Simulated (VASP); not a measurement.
# CO2 (P4_2/mnm) in VASP: a series of runs

The runs below take CO2 through single point, relaxation of shape and atoms at fixed volume, with PBE+D3(BJ).

All numbers are computed with VASP 6.6.1; they aren't measurements. Logs are shortened: lines on timing, memory, paths and dates and some standing lists are left out, and cuts for length are marked.

## Step 1: The cell of the first run

The structure is tetragonal, space group P4_2/mnm (No. 136). Conventional cell: a = 4.538 Å, b = 4.538 Å, c = 4.850 Å, α = 90.00°, β = 90.00°, γ = 90.00°. Within 1.6 Å of C (site symmetry mmm) lie 2 O at 1.17 Å. Within 1.6 Å of O (site symmetry m2m) lie 1 C at 1.17 Å.

## Step 2: Single point, PBE+D3(BJ) (16.65 Å³/atom)

Input file INCAR:

```
SYSTEM = CO2
ALGO     = Normal         ! electronic algorithm
EDIFF    = 1E-6           ! SCF threshold, eV
ENCUT    = 520            ! plane-wave cutoff, eV
GGA      = PE             ! functional
ISIF     = 2              ! what is computed and relaxed
ISMEAR   = 0              ! smearing method
IVDW     = 12             ! dispersion correction
LASPH    = .True.         ! aspherical terms in the spheres
LCHARG   = .False.        ! write CHGCAR
LREAL    = .False.        ! projectors in reciprocal space
LWAVE    = .False.        ! write WAVECAR
NBANDS   = 25             ! bands
NELM     = 80             ! most SCF steps
PREC     = Accurate       ! precision mode
SIGMA    = 0.02           ! smearing width, eV
```

Input file KPOINTS:

```
k-points
0
Gamma
  6 6 6
  0 0 0
```

Input file POSCAR:

```
CO2
1.0
    4.5380242820      0.0000000000      0.0000000000
    0.0000000000      4.5380242820      0.0000000000
    0.0000000000      0.0000000000      4.8504728409
C O
2 4
Direct
    0.5000000000      0.5000000000      0.5000000000
    0.0000000000      0.0000000000      0.0000000000
    0.3177989934      0.6822010066      0.5000000000
    0.6822010066      0.3177989934      0.5000000000
    0.1822010066      0.1822010066      0.0000000000
    0.8177989934      0.8177989934      0.0000000000
```

Potentials or basis: VASP PAW PBE potentials, release 64 (C, O).

Launch:

```
cat potpaw_PBE.64/C/POTCAR potpaw_PBE.64/O/POTCAR > POTCAR
mpirun -np 1 vasp_std > vasp.out
```

OUTCAR:

```text
SYSTEM = CO2
   EDIFF = 1E-6
   ENCUT = 520
   GGA = PE
   ISIF = 2
   ISMEAR = 0
   IVDW = 12
   LASPH = .True.
   LREAL = .False.
   NELM = 80
   PREC = Accurate
 IVDW          = 12

 ion  position               nearest neighbor table
   1  0.500  0.500  0.500-   3 1.17   4 1.17
   2  0.000  0.000  0.000-   5 1.17   6 1.17
   3  0.318  0.682  0.500-   1 1.17
   4  0.682  0.318  0.500-   1 1.17
   5  0.182  0.182  0.000-   2 1.17
   6  0.818  0.818  0.000-   2 1.17

  LATTYP: Found a simple tetragonal cell.
 ALAT       =     4.5380242820
 C/A-ratio  =     1.0688512312

  Lattice vectors:

 A1 = (   4.5380242820,   0.0000000000,   0.0000000000)
 A2 = (   0.0000000000,   4.5380242820,   0.0000000000)
 A3 = (   0.0000000000,   0.0000000000,   4.8504728409)

Analysis of symmetry for initial positions (statically):
=====================================================================
 Subroutine PRICEL returns:
 Original cell was already a primitive cell.

 Routine SETGRP: Setting up the symmetry group for a
 simple tetragonal supercell.

 Subroutine GETGRP returns: Found 16 space group operations
 (whereof  8 operations were pure point group operations)
 out of a pool of 16 trial point group operations.

The static configuration has the point symmetry D_2h.
 The point group associated with its full space group is D_4h.

Analysis of symmetry for dynamics (positions and initial velocities):
=====================================================================
 Subroutine PRICEL returns:
 Original cell was already a primitive cell.

 Routine SETGRP: Setting up the symmetry group for a
 simple tetragonal supercell.

 Subroutine GETGRP returns: Found 16 space group operations
 (whereof  8 operations were pure point group operations)
 out of a pool of 16 trial point group operations.

The dynamic configuration has the point symmetry D_2h.
 The point group associated with its full space group is D_4h.

 Subroutine INISYM returns: Found 16 space group operations
 (whereof  8 operations are pure point group operations),
 and found     1 'primitive' translations

----------------------------------------------------------------------------------------

                                     Primitive cell

  volume of cell :      99.8890

  direct lattice vectors                    reciprocal lattice vectors
     4.538024282  0.000000000  0.000000000     0.220360214  0.000000000  0.000000000
     0.000000000  4.538024282  0.000000000     0.000000000  0.220360214  0.000000000
     0.000000000  0.000000000  4.850472841     0.000000000  0.000000000  0.206165467

  length of vectors
     4.538024282  4.538024282  4.850472841     0.220360214  0.220360214  0.206165467

  position of ions in fractional coordinates (direct lattice)
     0.500000000  0.500000000  0.500000000
     0.000000000  0.000000000  0.000000000
     0.317798993  0.682201007  0.500000000
     0.682201007  0.317798993  0.500000000
     0.182201007  0.182201007  0.000000000
     0.817798993  0.817798993  0.000000000

  ion indices of the primitive-cell ions
   primitive index   ion index
                 1           1
                 2           2
                 3           3
                 4           4
                 5           5
                 6           6

----------------------------------------------------------------------------------------

 KPOINTS: k-points

Automatic generation of k-mesh.
 Grid dimensions read from file:
 generate k-points for:    6    6    6

 Generating k-lattice:

  Cartesian coordinates                     Fractional coordinates (reciprocal lattice)
     0.036726702  0.000000000  0.000000000     0.166666667  0.000000000  0.000000000
     0.000000000  0.036726702  0.000000000     0.000000000  0.166666667  0.000000000
     0.000000000  0.000000000  0.034360911     0.000000000  0.000000000  0.166666667

  Length of vectors
     0.036726702  0.036726702  0.034360911

  Shift w.r.t. Gamma in fractional coordinates (k-lattice)
     0.000000000  0.000000000  0.000000000

 Subroutine IBZKPT returns following result:
 ===========================================

 Found     40 irreducible k-points:

 Following reciprocal coordinates:
            Coordinates               Weight
  0.000000  0.000000  0.000000      1.000000
  0.166667  0.000000  0.000000      4.000000
  0.333333  0.000000  0.000000      4.000000
  0.500000  0.000000  0.000000      2.000000
  0.166667  0.166667  0.000000      4.000000
  0.333333  0.166667  0.000000      8.000000
[... 16 lines left out ...]
  0.333333  0.000000  0.333333      8.000000
  0.500000  0.000000  0.333333      4.000000
 [... further k-points ...]
   k-points           NKPTS =     40   k-points in BZ     NKDIM =     40   number of bands    NBANDS=     25
   number of dos      NEDOS =    301   number of ions     NIONS =      6
   total plane-waves  NPLWV =  46656
   dimension x,y,z NGX =    36 NGY =   36 NGZ =   36
[... 28 lines left out ...]
   EFERMI =   0.00;   METHOD = LEGACY
   ISMEAR =     0;   SIGMA  =   0.02  broadening in eV -4-tet -1-fermi 0-gaus
   EFERMI_NEDOS =   21; number of points for ismear=-14 and -15
   IALGO  =     38    algorithm
   IMIX   =      4    mixing-type and parameters
     AMIX     =   0.40;   BMIX     =  1.00
     AMIX_MAG =   1.60;   BMIX_MAG =  1.00
  volume/ion in A,a.u.               =      16.65       112.35
  Fermi-wavevector in a.u.,A,eV,Ry     =   1.120174  2.116822 17.072459  1.254790
  Thomas-Fermi vector in A             =   2.256819
   LORBIT       =      0    0 simple, 1 ext, 2 COOP (PROOUT), +10 PAW based schemes
   GGA     = PE    functional components
   LHFCALC =     F    Hartree Fock is set to
   AEXX    =    0.0000 exact exchange contribution
   IVDW    =    12    specifies the selected vdW correction
   LEPSILON=     F    determine dielectric tensor
   LRPA    =     F    only Hartree local field effects (RPA)
 non-spin polarized calculation
 Gauss-broadening in eV      SIGMA  =   0.02
  energy-cutoff  :      520.00
  volume of cell :       99.89
 maximum number of plane-waves:      2707
 NGX is ok and might be reduce to    36

 number of electron      31.9999989 magnetization

 Free energy of the ion-electron system (eV)
  ---------------------------------------------------
  ext. energy  EPLUGINS =         0.00000000
  ---------------------------------------------------
  free energy    TOTEN  =       -46.09044377 eV

  energy without entropy =      -46.09044377  energy(sigma->0) =      -46.09044377

 E-fermi :  -4.1137     XC(G=0):  -7.3142

 val. band max:       -4.2033282409   @ k =   0.5000   0.5000   0.5000
 cond. band min:       2.3242737990   @ k =   0.0000   0.0000   0.0000
 fundamental gap:      6.5276020399
 Fermi energy:        -4.1136533467

 k-point     1 :       0.0000    0.0000    0.0000
  band No.  band energies     occupation
      1     -24.7524      2.00000
      2     -24.5873      2.00000
      3     -23.6366      2.00000
      4     -23.6366      2.00000
      5      -9.4592      2.00000
      6      -9.2420      2.00000
[... 17 lines left out ...]
     24      10.4921      0.00000
     25      10.8586      0.00000

 k-point     2 :       0.1667    0.0000    0.0000
  band No.  band energies     occupation
      1     -24.7381      2.00000
      2     -24.5944      2.00000
      3     -23.6411      2.00000
      4     -23.6404      2.00000
      5      -9.4312      2.00000
      6      -9.2633      2.00000
[... 17 lines left out ...]
     24      10.2189      0.00000
     25      10.5212      0.00000

 k-point     3 :       0.3333    0.0000    0.0000
  band No.  band energies     occupation
      1     -24.7003      2.00000
      2     -24.6168      2.00000
      3     -23.6492      2.00000
      4     -23.6480      2.00000
      5      -9.3700      2.00000
      6      -9.2989      2.00000
[... 552 lines left out ...]
 k-point    23 :       0.3333    0.0000    0.3333
  band No.  band energies     occupation
      1     -24.6777      2.00000
      2     -24.6356      2.00000
      3     -23.6498      2.00000
      4     -23.6490      2.00000
      5      -9.3471      2.00000
      6      -9.3140      2.00000
[... 17 lines left out ...]
     24       9.2959      0.00000
     25      10.3229      0.00000

 k-point    24 :       0.5000    0.0000    0.3333
  band No.  band energies     occupation
      1     -24.6522      2.00000
      2     -24.6522      2.00000
      3     -23.6539      2.00000
      4     -23.6539      2.00000
      5      -9.2871      2.00000
      6      -9.2871      2.00000
[... 17 lines left out ...]
     24       8.1685      0.00000
     25      10.4182      0.00000

 [... further k-points ...]

------------------------ aborting loop because EDIFF is reached ----------------------------------------

 Edisp (eV)   -0.36046

 E8    (eV) :    -0.0905

  FORCE on cell =-STRESS in cart. coord.  units (eV):
  Direction    XX          YY          ZZ          XY          YZ          ZX
  --------------------------------------------------------------------------------------
  -------------------------------------------------------------------------------------
  Total       1.18983     1.18983    -0.32031    -0.00000     0.00000     0.00000
  in kB      19.08439    19.08439    -5.13768    -0.00000     0.00000     0.00000
  external pressure =       11.01 kB  Pullay stress =        0.00 kB

 VOLUME and BASIS-vectors are now :
 -----------------------------------------------------------------------------
  energy-cutoff  :      520.00
  volume of cell :       99.89
      direct lattice vectors                 reciprocal lattice vectors
     4.538024282  0.000000000  0.000000000     0.220360214  0.000000000  0.000000000
     0.000000000  4.538024282  0.000000000     0.000000000  0.220360214  0.000000000
     0.000000000  0.000000000  4.850472841     0.000000000  0.000000000  0.206165467

 POSITION                                       TOTAL-FORCE (eV/Angst)
 -----------------------------------------------------------------------------------
      2.26901      2.26901      2.42524         0.000000      0.000000     -0.000000
      0.00000      0.00000      0.00000         0.000000      0.000000     -0.000000
      1.44218      3.09584      2.42524        -0.453847      0.453847     -0.000000
      3.09584      1.44218      2.42524         0.453847     -0.453847     -0.000000
      0.82683      0.82683      0.00000         0.453847      0.453847     -0.000000
      3.71119      3.71119      0.00000        -0.453847     -0.453847      0.000000
 -----------------------------------------------------------------------------------
    total drift:                                0.000000      0.000000     -0.000000

  FREE ENERGIE OF THE ION-ELECTRON SYSTEM (eV)
  ---------------------------------------------------
  free  energy   TOTEN  =       -46.4508990052 eV

  energy  without entropy=      -46.4508990052  energy(sigma->0) =      -46.45089901
```

Wall time 1.9 min (1 thread of Intel Xeon 8259CL, shared host); peak memory 0.25 GiB.

What came out:

- Free energy: -46.4509 eV
- Pressure: 1.1 GPa
- Largest force: 0.642 eV/Å
- Band gap on the k mesh: 6.53 eV (least direct gap 6.81 eV)
- Dispersion energy per atom: -0.060 eV

Forces in eV/Å, atoms in the order of the input:
```
C    0.000  0.000  0.000
C    0.000  0.000  0.000
O   -0.454  0.454  0.000
O    0.454 -0.454  0.000
O    0.454  0.454  0.000
O   -0.454 -0.454  0.000
```

Levels at points of the mesh, in eV from the valence-band top:
| k point | band 14 | band 15 | band 16 | band 17 | band 18 | band 19 |
| --- | --- | --- | --- | --- | --- | --- |
| (0.00, 0.00, 0.00) | -0.29 | -0.29 | -0.28 | 6.53 | 7.82 | 8.18 |
| (0.50, 0.00, 0.00) | -0.31 | -0.30 | -0.30 | 8.22 | 8.22 | 8.33 |
| (0.50, 0.50, 0.00) | -0.40 | 0.00 | 0.00 | 8.35 | 8.35 | 8.39 |
| (0.00, 0.00, 0.50) | -0.60 | -0.30 | -0.30 | 7.98 | 7.98 | 8.26 |
| (0.50, 0.00, 0.50) | -0.56 | -0.14 | -0.14 | 8.12 | 8.12 | 8.53 |
| (0.50, 0.50, 0.50) | -0.33 | 0.00 | 0.00 | 7.93 | 7.93 | 8.40 |

A k mesh can miss the band edges.

## Step 3: Single point, PBE+D3(BJ) (17.28 Å³/atom)

This run uses another cell than the first one, of 17.28 Å³/atom.

Input file INCAR:

```
SYSTEM = CO2
ALGO     = Normal         ! electronic algorithm
EDIFF    = 1E-7           ! SCF threshold, eV
ENCUT    = 520            ! plane-wave cutoff, eV
GGA      = PE             ! functional
ISIF     = 2              ! what is computed and relaxed
ISMEAR   = 0              ! smearing method
IVDW     = 12             ! dispersion correction
LASPH    = .TRUE.         ! aspherical terms in the spheres
LCHARG   = .TRUE.         ! write CHGCAR
LELF     = .TRUE.         ! ELF
LREAL    = .FALSE.        ! projectors in reciprocal space
LVHAR    = .TRUE.       
LWAVE    = .FALSE.        ! write WAVECAR
NBANDS   = 25             ! bands
NELM     = 80             ! most SCF steps
PREC     = Accurate       ! precision mode
SIGMA    = 0.02           ! smearing width, eV
```

Input file KPOINTS:

```
k-points
0
G
  6 6 6
  0 0 0
```

Input file POSCAR:

```
CO2
1.0
    4.6061608165      0.0000000000      0.0000000000
    0.0000000000      4.6061608165      0.0000000000
    0.0000000000      0.0000000000      4.8856948087
C O
2 4
Direct
    0.5000000000      0.5000000000      0.5000000000
    0.0000000000      0.0000000000      0.0000000000
    0.3204712744      0.6795287256      0.5000000000
    0.6795287256      0.3204712744      0.5000000000
    0.1795287256      0.1795287256      0.0000000000
    0.8204712744      0.8204712744      0.0000000000
```

Potentials or basis: VASP PAW PBE potentials, release 64 (C, O).

Launch:

```
cat potpaw_PBE.64/C/POTCAR potpaw_PBE.64/O/POTCAR > POTCAR
mpirun -np 1 vasp_std > vasp.out
```

Wall time 2 min (1 thread of Intel Xeon 8259CL, shared host); peak memory 0.25 GiB.

It converged, with:

```
Free energy                : -46.4436 eV
Pressure                   : 0.9 GPa
Largest force              : 0.645 eV/Å
Band gap on the k mesh     : 6.52 eV (least direct gap 6.76 eV)
Dispersion energy per atom : -0.057 eV
```

Forces on the atoms (eV/Å):
```
C    0.000  0.000  0.000
C    0.000  0.000  0.000
O   -0.456  0.456  0.000
O    0.456 -0.456  0.000
O    0.456  0.456  0.000
O   -0.456 -0.456  0.000
```

Stress tensor (GPa, compression positive):
```
 1.72  0.00  0.00
 0.00  1.72  0.00
 0.00  0.00 -0.63
```

Levels at points of the mesh, in eV from the valence-band top:
```
           k point  band 13  band 14  band 15  band 16  band 17  band 18  band 19  band 20
(0.00, 0.00, 0.00)    -0.81    -0.26    -0.26    -0.24     6.52     7.88     8.22     8.22
(0.50, 0.00, 0.00)    -0.28    -0.28    -0.27    -0.27     8.24     8.24     8.36     8.36
(0.50, 0.50, 0.00)    -0.35    -0.35     0.00     0.00     8.38     8.38     8.40     8.40
(0.00, 0.00, 0.50)    -0.53    -0.53    -0.27    -0.27     8.00     8.00     8.29     8.29
(0.50, 0.00, 0.50)    -0.50    -0.50    -0.13    -0.13     8.15     8.15     8.54     8.54
(0.50, 0.50, 0.50)    -0.30    -0.30     0.00     0.00     7.98     7.98     8.41     8.41
```

A k mesh can miss the band edges.

## Step 4: Relaxation of shape and atoms at fixed volume, PBE+D3(BJ) (13.82 Å³/atom)

This run uses another cell than the first one, of 13.82 Å³/atom.

Input file INCAR:

```
ALGO = Normal ; EDIFF = 1E-7
EDIFFG = -0.01 ; ENCUT = 600
GGA = PE ; IBRION = 2
ISIF = 4 ; ISMEAR = 0
IVDW = 12 ; LASPH = T
LCHARG = F ; LREAL = F
LWAVE = F ; NELM = 60
NSW = 50 ; PREC = Accurate
SIGMA = 0.02
```

Input file KPOINTS:

```
k-points
0
Gamma
  6 6 6
```

Input file POSCAR:

```
CO2
1.0
    4.2608116617      0.0000000000      0.0000000000
    0.0000000000      4.2608116617      0.0000000000
    0.0000000000      0.0000000000      4.5678290203
C O
2 4
Direct
    0.5000000000      0.5000000000      0.5000000000
    0.0000000000      0.0000000000      0.0000000000
    0.3082693069      0.6917306931      0.5000000000
    0.6917306931      0.3082693069      0.5000000000
    0.1917306931      0.1917306931      0.0000000000
    0.8082693069      0.8082693069      0.0000000000
```

Launch:

```
cat potpaw_PBE.64/C/POTCAR potpaw_PBE.64/O/POTCAR > POTCAR
mpirun -np 1 vasp_std > vasp.out
```

It took 7.4 min on 1 thread of Intel Xeon 8259CL, shared host; peak memory 0.25 GiB.

The run converged. Its results:

* Free energy: -46.4439 eV
* Energy gained by relaxing: 12.4 meV/atom
* Ionic steps: 9
* Pressure after relaxing: 0.8 GPa
* Largest force after relaxing: 0.008 eV/Å
* Band gap on the k mesh: 6.54 eV (least direct gap 7.00 eV)
* Dispersion energy per atom: -0.076 eV

Forces on the atoms (eV/Å):
```
C    0.000  0.000  0.000
C    0.000  0.000  0.000
O   -0.005  0.005  0.000
O    0.005 -0.005  0.000
O    0.005  0.005  0.000
O   -0.005 -0.005  0.000
```

Stress tensor (GPa, compression positive):
```
0.74 0.00 0.00
0.00 0.74 0.00
0.00 0.00 0.87
```

The path:
| step | energy change (eV) | largest force (eV/Å) | pressure (GPa) | volume (Å³) |
| --- | --- | --- | --- | --- |
| 1 | 0.0000 | 2.0457 | 6.69 | 82.93 |
| 2 | 1.4717 | 7.1539 | -21.79 | 82.93 |
| 3 | -0.0733 | 0.1076 | 0.46 | 82.93 |
| 4 | -0.0735 | 0.0065 | 0.76 | 82.93 |
| 5 | -0.0735 | 0.0299 | 0.86 | 82.93 |
| 6 | -0.0736 | 0.0290 | 0.86 | 82.93 |
| 7 | -0.0737 | 0.0259 | 0.85 | 82.93 |
| 8 | -0.0740 | 0.0199 | 0.83 | 82.93 |
| 9 | -0.0744 | 0.0075 | 0.79 | 82.93 |

Final structure:
```cif
data_structure
_symmetry_space_group_name_H-M 'P 1'
_symmetry_Int_Tables_number 1
_cell_length_a 4.2492
_cell_length_b 4.2492
_cell_length_c 4.5928
_cell_angle_alpha 90.000
_cell_angle_beta 90.000
_cell_angle_gamma 90.000
_cell_volume 82.93
loop_
_atom_site_label
_atom_site_type_symbol
_atom_site_fract_x
_atom_site_fract_y
_atom_site_fract_z
_atom_site_occupancy
C1 C 0.50000 0.50000 0.50000 1
C2 C 0.00000 0.00000 0.00000 1
O1 O 0.30468 0.69532 0.50000 1
O2 O 0.69532 0.30468 0.50000 1
O3 O 0.19532 0.19532 0.00000 1
O4 O 0.80468 0.80468 0.00000 1
```

Levels at points of the mesh, in eV from the valence-band top:
| k point | band 14 | band 15 | band 16 | band 17 | band 18 | band 19 |
| --- | --- | --- | --- | --- | --- | --- |
| (0.00, 0.00, 0.00) | -0.49 | -0.46 | -0.46 | 6.54 | 7.34 | 7.82 |
| (0.50, 0.00, 0.00) | -0.51 | -0.46 | -0.46 | 8.00 | 8.00 | 8.08 |
| (0.50, 0.50, 0.00) | -0.65 | 0.00 | 0.00 | 8.13 | 8.13 | 8.21 |
| (0.00, 0.00, 0.50) | -0.96 | -0.46 | -0.46 | 7.80 | 7.80 | 7.97 |
| (0.50, 0.00, 0.50) | -0.89 | -0.24 | -0.24 | 7.81 | 7.81 | 8.37 |
| (0.50, 0.50, 0.50) | -0.48 | 0.00 | 0.00 | 7.57 | 7.57 | 8.21 |

A k mesh can miss the band edges.

## Step 5: Summary

| task | cell | cutoff (eV) | gap on the mesh (eV) | pressure (GPa) | largest force (eV/Å) |
| --- | --- | --- | --- | --- | --- |
| single point | a = 4.538, b = 4.538, c = 4.850 Å, 6 atoms, atomic positions A | 520 | 6.53 | 1.1 | 0.64 |
| single point | a = 4.606, b = 4.606, c = 4.886 Å, 6 atoms, atomic positions B | 520 | 6.52 | 0.9 | 0.65 |
| relaxation of shape and atoms at fixed volume | relaxed from a = 4.261, b = 4.261, c = 4.568 Å, 6 atoms, atomic positions C | 600 | 6.54 | 0.8 | 0.01 |

Alike in all rows: level PBE+D3(BJ); potentials or basis VASP PAW PBE potentials, release 64 (C, O); no spin polarisation; k mesh 6 × 6 × 6; smearing gaussian 0.02 eV.

Absolute energies hang on the potentials; compare differences alone.
